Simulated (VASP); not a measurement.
# Ag (Im-3m) in VASP: further runs

The runs below take Ag through single point, with PBE, r2SCAN.

Everything below comes from runs of VASP 6.6.1. Logs are shortened: lines on timing, memory, paths and dates and some standing lists are left out, and cuts for length are marked.

## (1) The cell of the first run

Symmetry: Im-3m, No. 229, cubic system. The conventional cell has a = 3.282 Å, b = 3.282 Å, c = 3.282 Å, α = 90.00°, β = 90.00°, γ = 90.00°. Within 3.7 Å of Ag (site symmetry m-3m) lie 14 Ag at 2.84 to 3.28 Å.

This isn't the form of Ag at room conditions, which is fcc.

## (2) Single point, PBE (17.68 Å³/atom)

The input, INCAR:

```
PREC = Accurate
ENCUT = 500
EDIFF = 1E-6
ISMEAR = 0
SIGMA = 0.05
LREAL = F
LASPH = T
NELM = 120
ALGO = Normal
ISIF = 2
LWAVE = F
LCHARG = T
GGA = PE
LELF = T
LVHAR = T
NBANDS = 12
GGA_COMPAT = F
```

The input, KPOINTS:

```
Automatic mesh
0
Gamma
  8 8 8
```

The input, POSCAR:

```
Ag
1.0
   -1.6411787526      1.6411787526      1.6411787526
    1.6411787526     -1.6411787526      1.6411787526
    1.6411787526      1.6411787526     -1.6411787526
Ag
1
Direct
    0.0000000000      0.0000000000      0.0000000000
```

Potentials or basis: VASP PAW PBE potentials, release 64 (Ag).

Run with:

```bash
$ cat potpaw_PBE.64/Ag/POTCAR > POTCAR
$ mpirun -np 1 vasp_std > vasp.out
```

OUTCAR:

```text
PREC = Accurate
   ENCUT = 500
   EDIFF = 1E-6
   ISMEAR = 0
   LREAL = F
   LASPH = T
   NELM = 120
   ISIF = 2
   GGA = PE

 ion  position               nearest neighbor table
   1  0.000  0.000  0.000-

  LATTYP: Found a body centered cubic cell.
 ALAT       =     3.2823575052

  Lattice vectors:

 A1 = (  -1.6411787526,   1.6411787526,   1.6411787526)
 A2 = (   1.6411787526,  -1.6411787526,   1.6411787526)
 A3 = (   1.6411787526,   1.6411787526,  -1.6411787526)

Analysis of symmetry for initial positions (statically):
=====================================================================
 Subroutine PRICEL returns:
 Original cell was already a primitive cell.

 Routine SETGRP: Setting up the symmetry group for a
 body centered cubic supercell.

 Subroutine GETGRP returns: Found 48 space group operations
 (whereof 48 operations were pure point group operations)
 out of a pool of 48 trial point group operations.

The static configuration has the point symmetry O_h .

Analysis of symmetry for dynamics (positions and initial velocities):
=====================================================================
 Subroutine PRICEL returns:
 Original cell was already a primitive cell.

 Routine SETGRP: Setting up the symmetry group for a
 body centered cubic supercell.

 Subroutine GETGRP returns: Found 48 space group operations
 (whereof 48 operations were pure point group operations)
 out of a pool of 48 trial point group operations.

The dynamic configuration has the point symmetry O_h .

 Subroutine INISYM returns: Found 48 space group operations
 (whereof 48 operations are pure point group operations),
 and found     1 'primitive' translations

----------------------------------------------------------------------------------------

                                     Primitive cell

  volume of cell :      17.6818

  direct lattice vectors                    reciprocal lattice vectors
    -1.641178753  1.641178753  1.641178753     0.000000000  0.304659075  0.304659075
     1.641178753 -1.641178753  1.641178753     0.304659075  0.000000000  0.304659075
     1.641178753  1.641178753 -1.641178753     0.304659075  0.304659075  0.000000000

  length of vectors
     2.842604984  2.842604984  2.842604984     0.430852995  0.430852995  0.430852995

[... 83 lines left out ...]
   NFREE  =      0    steps in history (QN), initial steepest desc. (CG)
   ISIF   =      2    stress and relaxation
   ISYM   =      2    0-nonsym 1-usesym 2-fastsym
   POTIM  = 0.5000    time-step for ionic-motion
   TEBEG  =    0.0;   TEEND  =   0.0 temperature during run
   PSTRESS=    0.0 pullay stress
   NELECT =      11.0000    total number of electrons
   NUPDOWN=      -1.0000    fix difference up-down
   EMIN   =  10.00;   EMAX   =-10.00  energy-range for DOS
   EFERMI =   0.00;   METHOD = LEGACY
   ISMEAR =     0;   SIGMA  =   0.05  broadening in eV -4-tet -1-fermi 0-gaus
   EFERMI_NEDOS =   21; number of points for ismear=-14 and -15
   IALGO  =     38    algorithm
   IMIX   =      4    mixing-type and parameters
     AMIX     =   0.40;   BMIX     =  1.00
     AMIX_MAG =   1.60;   BMIX_MAG =  1.00
  volume/ion in A,a.u.               =      17.68       119.32
  Fermi-wavevector in a.u.,A,eV,Ry     =   1.397537  2.640961 26.573653  1.953108
  Thomas-Fermi vector in A             =   2.520783
   LORBIT       =      0    0 simple, 1 ext, 2 COOP (PROOUT), +10 PAW based schemes
   GGA     = PE    functional components
   LHFCALC =     F    Hartree Fock is set to
   AEXX    =    0.0000 exact exchange contribution
   IVDW    =     0    specifies the selected vdW correction
   LEPSILON=     F    determine dielectric tensor
   LRPA    =     F    only Hartree local field effects (RPA)
 non-spin polarized calculation
 Gauss-broadening in eV      SIGMA  =   0.05
  energy-cutoff  :      500.00
  volume of cell :       17.68
 maximum number of plane-waves:       466
 NGX is ok and might be reduce to    24

 number of electron      11.0000004 magnetization

 Free energy of the ion-electron system (eV)
  ---------------------------------------------------
  ext. energy  EPLUGINS =         0.00000000
  ---------------------------------------------------
  free energy    TOTEN  =        -2.63518658 eV

  energy without entropy =       -2.63242604  energy(sigma->0) =       -2.63380631

 E-fermi :   8.1041     XC(G=0): -11.9972

 val. band max:        8.1028889226   @ k =   0.3750   0.1250   0.0000
 cond. band min:       8.1819200023   @ k =   0.2500   0.2500   0.0000
 fundamental gap:      0.0790310797
 Fermi energy:         8.1041203419

 k-point     1 :       0.0000    0.0000    0.0000
  band No.  band energies     occupation
      1       0.4362      2.00000
      2       3.1357      2.00000
      3       3.1357      2.00000
      4       3.1357      2.00000
      5       4.3898      2.00000
      6       4.3898      2.00000
      7      25.7874      0.00000
      8      25.7874      0.00000
      9      25.7874      0.00000
     10      31.5495      0.00000
     11      31.5495      0.00000
     12      31.5495      0.00000
[... 331 lines left out ...]
 k-point    24 :      -0.3750    0.3750    0.2500
  band No.  band energies     occupation
      1       2.4861      2.00000
      2       2.7650      2.00000
      3       3.6074      2.00000
      4       3.9888      2.00000
      5       4.8061      2.00000
      6       8.3288      0.00000
      7      16.2641      0.00000
      8      18.7079      0.00000
      9      21.1824      0.00000
     10      23.5766      0.00000
     11      30.6006      0.00000
     12      32.6839      0.00000

 [... further k-points ...]

------------------------ aborting loop because EDIFF is reached ----------------------------------------

  FORCE on cell =-STRESS in cart. coord.  units (eV):
  Direction    XX          YY          ZZ          XY          YZ          ZX
  --------------------------------------------------------------------------------------
  -------------------------------------------------------------------------------------
  Total        0.1511716      0.1511716      0.1511716     -0.0000000      0.0000000     -0.0000000
  in kB       13.6978734     13.6978734     13.6978734     -0.0000000      0.0000000     -0.0000000
  external PRESSURE =      13.6978734 kB  Pullay stress =       0.0000000 kB

 VOLUME and BASIS-vectors are now :
 -----------------------------------------------------------------------------
  energy-cutoff  :      500.00
  volume of cell :       17.68
      direct lattice vectors                 reciprocal lattice vectors
    -1.641178753  1.641178753  1.641178753     0.000000000  0.304659075  0.304659075
     1.641178753 -1.641178753  1.641178753     0.304659075  0.000000000  0.304659075
     1.641178753  1.641178753 -1.641178753     0.304659075  0.304659075  0.000000000

 POSITION                                       TOTAL-FORCE (eV/Angst)
 -----------------------------------------------------------------------------------
      0.00000      0.00000      0.00000        -0.000000     -0.000000      0.000000
 -----------------------------------------------------------------------------------
    total drift:                                0.000000      0.000000     -0.000000

  FREE ENERGIE OF THE ION-ELECTRON SYSTEM (eV)
  ---------------------------------------------------
  free  energy   TOTEN  =        -2.6351865755 eV

  energy  without entropy=       -2.6324260396  energy(sigma->0) =       -2.63380631
```

OSZICAR:

```text
N       E                     dE             d eps       ncg     rms          rms(c)
DAV:   1     0.513087225688E+02    0.51309E+02   -0.53845E+03   704   0.804E+02
DAV:   2    -0.208280320120E+01   -0.53392E+02   -0.50264E+02   792   0.190E+02
DAV:   3    -0.287906121347E+01   -0.79626E+00   -0.79557E+00   812   0.250E+01
DAV:   4    -0.288132622859E+01   -0.22650E-02   -0.22650E-02   796   0.137E+00
DAV:   5    -0.288134301343E+01   -0.16785E-04   -0.16785E-04   784   0.111E-01    0.479E+00
DAV:   6    -0.264496568978E+01    0.23638E+00   -0.95040E-01   756   0.862E+00    0.316E+00
DAV:   7    -0.263780129767E+01    0.71644E-02   -0.88270E-03   800   0.877E-01    0.180E+00
DAV:   8    -0.263517395195E+01    0.26273E-02   -0.73892E-04   768   0.210E-01    0.871E-02
DAV:   9    -0.263518108375E+01   -0.71318E-05   -0.82240E-06   772   0.215E-02    0.248E-02
DAV:  10    -0.263518700715E+01   -0.59234E-05   -0.45266E-06   800   0.202E-02    0.541E-03
DAV:  11    -0.263518657547E+01    0.43168E-06   -0.89123E-08   420   0.249E-03
   1 F= -.26351866E+01 E0= -.26338063E+01  d E =-.276054E-02
```

Wall time 6.5 s (1 thread of Intel Xeon (Emerald Rapids), shared host); peak memory 0.14 GiB.

What came out:

```
Free energy            : -2.6352 eV
Pressure               : 1.4 GPa
Band gap on the k mesh : zero (an odd number of electrons rules out a gap without spin polarisation)
```

Levels at points of the mesh, in eV from the Fermi level:
| k point | band 4 | band 5 | band 6 | band 7 | band 8 | band 9 |
| --- | --- | --- | --- | --- | --- | --- |
| (0.00, 0.00, 0.00) | -4.97 | -3.71 | -3.71 | 17.68 | 17.68 | 17.68 |
| (0.50, 0.00, 0.00) | -3.60 | -2.76 | -0.15 | 3.78 | 13.05 | 14.01 |
| (0.50, 0.50, 0.50) | -2.99 | -2.99 | 6.64 | 6.64 | 6.64 | 12.17 |

## (3) Single point, r2SCAN (17.46 Å³/atom)

This run uses another cell than the first one, of 17.46 Å³/atom.

The input, POSCAR:

```
Ag
1.0
   -1.6343829473      1.6343829473      1.6343829473
    1.6343829473     -1.6343829473      1.6343829473
    1.6343829473      1.6343829473     -1.6343829473
Ag
1
Direct
    0.0000000000      0.0000000000      0.0000000000
```

The input, INCAR.step1:

```
SYSTEM = Ag
PREC = Accurate ; ENCUT = 550
ISMEAR = 0 ; SIGMA = 0.05
LREAL = .False. ; LASPH = .True.
NELM = 120 ; NBANDS = 12
GGA = PE ; ALGO = Normal
EDIFF = 1E-5 ; LWAVE = .True.
LCHARG = .False. ; GGA_COMPAT = .False.
```

The input, INCAR.step2:

```
SYSTEM = Ag
PREC = Accurate ; ENCUT = 550
EDIFF = 1E-6 ; ISMEAR = 0
SIGMA = 0.05 ; LREAL = .False.
LASPH = .True. ; NELM = 120
ALGO = Normal ; ISIF = 2
LWAVE = .False. ; LCHARG = .True.
METAGGA = R2SCAN ; LMIXTAU = .True.
LELF = .True. ; LVHAR = .True.
NBANDS = 12 ; ISTART = 1
GGA_COMPAT = .False.
```

The input, KPOINTS:

```
regular mesh
0
Gamma
  18 18 18
  0 0 0
```

Potentials or basis: VASP PAW PBE potentials, release 64 (Ag).

Run with:

```bash
$ cat potpaw_PBE.64/Ag/POTCAR > POTCAR
$ cp INCAR.step1 INCAR
$ mpirun -np 1 vasp_std > vasp.out
$ cp INCAR.step2 INCAR
$ mpirun -np 1 vasp_std > vasp.out
```

Wall time 68 s (1 thread of Intel Xeon 8481C, shared host); peak memory 0.18 GiB.

The run converged. Its results:

```
Free energy            : -21.3194 eV
Pressure               : 0.1 GPa
Band gap on the k mesh : zero (an odd number of electrons rules out a gap without spin polarisation)
```

Levels at points of the mesh, in eV from the Fermi level:
| k point | band 1 | band 2 | band 3 | band 4 | band 5 | band 6 | band 7 | band 8 | band 9 | band 10 |
| --- | --- | --- | --- | --- | --- | --- | --- | --- | --- | --- |
| (0.00, 0.00, 0.00) | -7.78 | -5.18 | -5.18 | -5.18 | -3.88 | -3.88 | 18.61 | 18.61 | 18.61 | 24.72 |
| (0.50, 0.00, 0.00) | -6.60 | -5.95 | -3.93 | -3.76 | -2.88 | 0.05 | 4.14 | 13.80 | 14.88 | 20.35 |
| (0.50, 0.50, 0.50) | -6.59 | -6.59 | -3.12 | -3.12 | -3.12 | 7.16 | 7.16 | 7.16 | 12.98 | 13.72 |

Caveat: the PAW data sets were made with another functional, which shifts forces and pressure a little.

## (4) Single point, PBE (17.95 Å³/atom)

This run uses another cell than the first one, of 17.95 Å³/atom.

The input, INCAR:

```
SYSTEM = Ag
PREC = Accurate ; ENCUT = 500
EDIFF = 1E-6 ; ISMEAR = 0
SIGMA = 0.05 ; LREAL = .FALSE.
LASPH = .TRUE. ; NELM = 120
ALGO = Normal ; ISIF = 2
LWAVE = .FALSE. ; LCHARG = .FALSE.
GGA = PE ; NBANDS = 12
GGA_COMPAT = .FALSE.
```

The input, KPOINTS:

```
Automatic mesh
0
G
  8 8 8
  0 0 0
```

The input, POSCAR:

```
Ag
1.0
   -1.6494134206      1.6494134206      1.6494134206
    1.6494134206     -1.6494134206      1.6494134206
    1.6494134206      1.6494134206     -1.6494134206
Ag
1
Direct
    0.0000000000      0.0000000000      0.0000000000
```

Potentials or basis: VASP PAW PBE potentials, release 64 (Ag).

Run with:

```bash
$ cat potpaw_PBE.64/Ag/POTCAR > POTCAR
$ mpirun -np 1 vasp_std > vasp.out
```

OUTCAR:

```text
SYSTEM = Ag
   PREC = Accurate
   ENCUT = 500
   EDIFF = 1E-6
   ISMEAR = 0
   LREAL = .FALSE.
   LASPH = .TRUE.
   NELM = 120
   ISIF = 2
   GGA = PE

 ion  position               nearest neighbor table
   1  0.000  0.000  0.000-

  LATTYP: Found a body centered cubic cell.
 ALAT       =     3.2988268412

  Lattice vectors:

 A1 = (  -1.6494134206,   1.6494134206,   1.6494134206)
 A2 = (   1.6494134206,  -1.6494134206,   1.6494134206)
 A3 = (   1.6494134206,   1.6494134206,  -1.6494134206)

Analysis of symmetry for initial positions (statically):
=====================================================================
 Subroutine PRICEL returns:
 Original cell was already a primitive cell.

 Routine SETGRP: Setting up the symmetry group for a
 body centered cubic supercell.

 Subroutine GETGRP returns: Found 48 space group operations
 (whereof 48 operations were pure point group operations)
 out of a pool of 48 trial point group operations.

The static configuration has the point symmetry O_h .

Analysis of symmetry for dynamics (positions and initial velocities):
[... 167 lines left out ...]
      1       0.3439      2.00000
      2       2.9901      2.00000
      3       2.9901      2.00000
      4       2.9901      2.00000
      5       4.2133      2.00000
      6       4.2133      2.00000
      7      25.5315      0.00000
      8      25.5315      0.00000
      9      25.5315      0.00000
     10      31.0644      0.00000
     11      31.0644      0.00000
     12      31.0644      0.00000
[... 331 lines left out ...]
 k-point    24 :      -0.3750    0.3750    0.2500
  band No.  band energies     occupation
      1       2.3625      2.00000
      2       2.6355      2.00000
      3       3.4523      2.00000
      4       3.8242      2.00000
      5       4.6186      2.00000
      6       8.1218      0.00000
      7      15.9715      0.00000
      8      18.4011      0.00000
      9      20.8614      0.00000
     10      23.2435      0.00000
     11      30.1727      0.00000
     12      32.2918      0.00000

 [... further k-points ...]

------------------------ aborting loop because EDIFF is reached ----------------------------------------

  FORCE on cell =-STRESS in cart. coord.  units (eV):
  Direction    XX          YY          ZZ          XY          YZ          ZX
  --------------------------------------------------------------------------------------
  -------------------------------------------------------------------------------------
  Total       -0.0023140     -0.0023140     -0.0023140     -0.0000000      0.0000000      0.0000000
  in kB       -0.2065475     -0.2065475     -0.2065475     -0.0000000      0.0000000      0.0000000
  external PRESSURE =      -0.2065475 kB  Pullay stress =       0.0000000 kB

 VOLUME and BASIS-vectors are now :
 -----------------------------------------------------------------------------
  energy-cutoff  :      500.00
  volume of cell :       17.95
      direct lattice vectors                 reciprocal lattice vectors
    -1.649413421  1.649413421  1.649413421     0.000000000  0.303138069  0.303138069
     1.649413421 -1.649413421  1.649413421     0.303138069  0.000000000  0.303138069
     1.649413421  1.649413421 -1.649413421     0.303138069  0.303138069  0.000000000

 POSITION                                       TOTAL-FORCE (eV/Angst)
 -----------------------------------------------------------------------------------
      0.00000      0.00000      0.00000        -0.000000     -0.000000     -0.000000
 -----------------------------------------------------------------------------------
    total drift:                                0.000000      0.000000     -0.000000

  FREE ENERGIE OF THE ION-ELECTRON SYSTEM (eV)
  ---------------------------------------------------
  free  energy   TOTEN  =        -2.6363615845 eV

  energy  without entropy=       -2.6334271656  energy(sigma->0) =       -2.63489438
```

OSZICAR:

```text
N       E                     dE             d eps       ncg     rms          rms(c)
DAV:   1     0.507039223660E+02    0.50704E+02   -0.54038E+03   704   0.793E+02
DAV:   2    -0.208736470249E+01   -0.52791E+02   -0.49997E+02   816   0.188E+02
DAV:   3    -0.287564532396E+01   -0.78828E+00   -0.78793E+00   820   0.244E+01
DAV:   4    -0.287780684859E+01   -0.21615E-02   -0.21615E-02   776   0.135E+00
DAV:   5    -0.287782344079E+01   -0.16592E-04   -0.16592E-04   808   0.109E-01    0.460E+00
DAV:   6    -0.264539715997E+01    0.23243E+00   -0.94779E-01   776   0.858E+00    0.306E+00
DAV:   7    -0.263882877091E+01    0.65684E-02   -0.79901E-03   788   0.838E-01    0.176E+00
DAV:   8    -0.263634859221E+01    0.24802E-02   -0.73370E-04   780   0.214E-01    0.837E-02
DAV:   9    -0.263635593870E+01   -0.73465E-05   -0.73310E-06   768   0.197E-02    0.244E-02
DAV:  10    -0.263636200746E+01   -0.60688E-05   -0.43654E-06   804   0.199E-02    0.535E-03
DAV:  11    -0.263636158450E+01    0.42295E-06   -0.76904E-08   432   0.226E-03
   1 F= -.26363616E+01 E0= -.26348944E+01  d E =-.293442E-02
```

It took 6.2 s on 1 thread of Intel Xeon 8481C, shared host; peak memory 0.14 GiB.

What came out:

| Quantity | Value |
| --- | --- |
| Free energy | -2.6364 eV |
| Pressure | 0.0 GPa |
| Band gap on the k mesh | zero (an odd number of electrons rules out a gap without spin polarisation) |

(Continued in part 2 of 2.)

The gap in the log of VASP goes by the Fermi energy; the results here count the filled bands.